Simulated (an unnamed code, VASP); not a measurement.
# One calculation of CoO, two programs

```
Co O
1.0
     1.50547    0.86918    2.43993
    -1.50547    0.86918    2.43993
     0.00000   -1.73837    2.43993
Co O
1 1
Direct
  0.00000 0.00000 0.00000
  0.50000 0.50000 0.50000
```

Alike in both runs: task single point; functional PBE; k mesh 12 × 12 × 12; occupations gaussian, width 0.02 eV; collinear spin; Hubbard terms Co d U = 3.32 eV.

```csv
,VASP,unnamed code
version,VASP 6.6.1,unnamed code
potentials or method,"VASP PAW PBE potentials, release 64 (Co, O)","scalar-relativistic, plane waves, PAW"
plane-wave cutoff (eV),520,420
valence electrons in the cell,15,23
```

|  | VASP | unnamed code | unnamed code less VASP |
| --- | --- | --- | --- |
| pressure (GPa) | 1.8 | 10.5 | +8.73 |
| traceless stress, the component that is largest in VASP (GPa) | -1.00 | 1.12 | +2.114 |
| net moment per atom (μB) | 1.50 | 1.50 | 0.000 |
| size of the moment on the site where the two differ most (μB) | 2.73 | 2.60 | -0.129 |

Site moments also hang on the region over which each program counts them. The programs project onto different local orbitals, so the same U acts differently, and such runs can settle in different states. VASP's potentials hold 15 valence electrons a cell and the unnamed code's 23, so a difference there can come from the potentials and not from the codes. The unnamed code's warnings: stability check not made.
